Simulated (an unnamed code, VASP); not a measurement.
In in VASP and in the unnamed code

Contents of POSCAR:

```
In
1.0
    6.2457510000      0.0000000000      0.0000000000
    0.0000000000      4.8726340000      0.0000000000
   -2.2629370000      0.0000000000     10.8443710000
In
16
Direct
    0.0314000000      0.2500000000      0.6210000000
    0.9686000000      0.7500000000      0.3790000000
    0.6605000000      0.2500000000      0.4569000000
    0.3395000000      0.7500000000      0.5431000000
    0.3275000000      0.2500000000      0.9302000000
    0.6725000000      0.7500000000      0.0698000000
    0.3390000000      0.2500000000      0.1565000000
    0.6610000000      0.7500000000      0.8435000000
    0.4719000000      0.2500000000      0.6503000000
    0.5281000000      0.7500000000      0.3497000000
    0.1345000000      0.2500000000      0.3406000000
    0.8655000000      0.7500000000      0.6594000000
    0.7704000000      0.2500000000      0.1717000000
    0.2296000000      0.7500000000      0.8283000000
    0.8707000000      0.2500000000      0.8958000000
    0.1293000000      0.7500000000      0.1042000000
```

File INCAR.step1:

```
SYSTEM = In
PREC = Accurate
ENCUT = 520
ISMEAR = 0
SIGMA = 0.0257
LREAL = Auto
LASPH = .True.
NELM = 100
NBANDS = 118
GGA = PE
ALGO = Normal
EDIFF = 1E-4
LWAVE = .True.
LCHARG = .False.
KPAR = 2
```

Contents of INCAR.step2:

```
SYSTEM = In
PREC = Accurate
ENCUT = 520
EDIFF = 1E-6
ISMEAR = 0
SIGMA = 0.0257
LREAL = Auto
LASPH = .True.
NELM = 100
ALGO = Normal
ISIF = 2
LWAVE = .False.
LCHARG = .True.
METAGGA = R2SCAN
LMIXTAU = .True.
LVHAR = .True.
NBANDS = 118
ISTART = 1
KPAR = 2
```

File KPOINTS:

```
Automatic mesh
0
Gamma
  4 5 3
  0 0 0
```

Input for the unnamed code:

```yaml
crystal:
  lattice:
    - [6.245751, 0.0, 0.0]
    - [0.0, 4.872634, 0.0]
    - [-2.262937, 0.0, 10.844371]
  atoms:
    - { symbol: In, position: [0.0314, 0.25, 0.621] }
    - { symbol: In, position: [0.9686, 0.75, 0.379] }
    - { symbol: In, position: [0.6605, 0.25, 0.4569] }
    - { symbol: In, position: [0.3395, 0.75, 0.5431] }
    - { symbol: In, position: [0.3275, 0.25, 0.9302] }
    - { symbol: In, position: [0.6725, 0.75, 0.0698] }
    - { symbol: In, position: [0.339, 0.25, 0.1565] }
    - { symbol: In, position: [0.661, 0.75, 0.8435] }
    - { symbol: In, position: [0.4719, 0.25, 0.6503] }
    - { symbol: In, position: [0.5281, 0.75, 0.3497] }
    - { symbol: In, position: [0.1345, 0.25, 0.3406] }
    - { symbol: In, position: [0.8655, 0.75, 0.6594] }
    - { symbol: In, position: [0.7704, 0.25, 0.1717] }
    - { symbol: In, position: [0.2296, 0.75, 0.8283] }
    - { symbol: In, position: [0.8707, 0.25, 0.8958] }
    - { symbol: In, position: [0.1293, 0.75, 0.1042] }
  symmetry: { tolerance: 0.0003 }
kpoints:
  mp_grid: { grid: [4, 5, 3], shift: [0, 0, 0] }
magnetization:
  spin_polarized: false
scf:
  occupations: { method: gaussian, width: 0.0257 }
  lower_state_search: "off"
  max_iter: 200
hamiltonian:
  pseudopotentials: { kind: paw }
  xc: r2scan
basis:
  ecutwfc: 500
  fft_grid_basis: typed
output:
  forces: true
  stress: true
  eigenvalues: true
  bader: true
  populations: true
  elf: true
  write_potential: true
  volumetric_format: npy
  dos:
    e_range: [-12, 8]
    de: 0.05
    projected: { site_lists: { In: [In] } }
checkpoint:
  read: saved_state
```

Alike in both runs: task single point; functional r2SCAN; k mesh 4 × 5 × 3; occupations gaussian, width 0.0257 eV; no spin polarisation.

```csv
,VASP,unnamed code
version,VASP 6.6.1,unnamed code
potentials or method,"VASP PAW PBE potentials, release 64 (In_d)",PAW plane waves
plane-wave cutoff (eV),520,500
valence electrons in the cell,208,208
```

The unnamed code gave:

| Quantity | Value |
| --- | --- |
| rms of the force components (eV/Å) | 0.950 |

Task: Which values does VASP return?

Result: rms of the force components (eV/Å): 0.959.

VASP's potentials were made for PBE, not for r2SCAN. Atom by atom the forces differ by 0.012 eV/Å (rms over components).
